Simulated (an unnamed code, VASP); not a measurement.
**SrCl2 in VASP and in the unnamed code**

```xyz
3
Lattice="0.0000 3.4884 3.4884 3.4884 0.0000 3.4884 3.4884 3.4884 0.0000" Properties=species:S:1:pos:R:3 pbc="T T T"
Sr    0.0000    0.0000    0.0000
Cl    1.7442    1.7442    1.7442
Cl    5.2325    5.2325    5.2325
```

Alike in both runs: task single point; functional PBE; k mesh 5 × 5 × 5; no spin polarisation.

|  | VASP | unnamed code |
| --- | --- | --- |
| version | VASP 6.6.1 | unnamed code |
| potentials or method | VASP PAW PBE potentials, release 64 (Sr_sv, Cl), cutoff 500 eV | plane waves, PAW |
| occupations | gaussian, width 0.01 eV | fixed |
| valence electrons in the cell | 24 | 24 |

|  | VASP | unnamed code | unnamed code less VASP |
| --- | --- | --- | --- |
| gap on the k mesh at the Fermi level (eV) | 5.41 | 5.41 | +0.005 |
